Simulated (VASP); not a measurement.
A run of VASP 6.6.1:

INCAR

```
SYSTEM = Zn5Se2S3
  PREC = Accurate
  ENCUT = 400
  EDIFF = 1E-6
  ISMEAR = -1
  SIGMA = 0.05
  LREAL = .FALSE.
  LASPH = .TRUE.
  NELM = 120
  ALGO = Normal
  ISIF = 2
  LWAVE = .FALSE.
  LCHARG = .TRUE.
  GGA = PS
  LELF = .TRUE.
  LVHAR = .TRUE.
  NBANDS = 106
  GGA_COMPAT = .FALSE.
```

Contents of KPOINTS:

```
regular mesh
0
G
  6 6 1
  0 0 0
```

POSCAR

```
Zn5Se2S3
1.0
    2.8166860000      2.8166860000      0.0000000000
   -2.8166860000      2.8166860000      0.0000000000
    0.0000000000      0.0000000000     26.2793370023
Zn Se S
10 4 6
Direct
    0.0000000000      0.0000000000      0.9967660000
    0.0000000000      0.0000000000      0.2108920000
    0.0000000000      0.0000000000      0.4250190000
    0.0000000000      0.0000000000      0.6156850000
    0.0000000000      0.0000000000      0.8061000000
    0.5000000000      0.5000000000      0.1037400000
    0.5000000000      0.5000000000      0.3180450000
    0.5000000000      0.5000000000      0.5204850000
    0.5000000000      0.5000000000      0.7108920000
    0.5000000000      0.5000000000      0.9013000000
    0.5000000000      0.0000000000      0.0502740000
    0.5000000000      0.0000000000      0.2644640000
    0.0000000000      0.5000000000      0.1573210000
    0.0000000000      0.5000000000      0.3715110000
    0.5000000000      0.0000000000      0.4727800000
    0.5000000000      0.0000000000      0.6632910000
    0.5000000000      0.0000000000      0.8537040000
    0.0000000000      0.5000000000      0.5680810000
    0.0000000000      0.5000000000      0.7584940000
    0.0000000000      0.5000000000      0.9490050000
```

Potentials or basis: VASP PAW PBE potentials, release 64 (Zn, Se, S).

Command:

```console
$ cat potpaw_PBE.64/Zn/POTCAR potpaw_PBE.64/Se/POTCAR potpaw_PBE.64/S/POTCAR > POTCAR
$ mpirun -np 1 vasp_std > vasp.out
```

Hardware: 1 thread of Intel(R) Xeon(R) Platinum 8259CL CPU @ 2.50GHz (Skylake/Cascade Lake), on a shared host.

Q: How long does it take, and how much memory?

A: Run time: 9.4 min on 1 thread of Intel(R) Xeon(R) Platinum 8259CL CPU @ 2.50GHz (Skylake/Cascade Lake) (shared host), peak memory 0.49 GiB. Counts: scf iterations 19, k points 10.
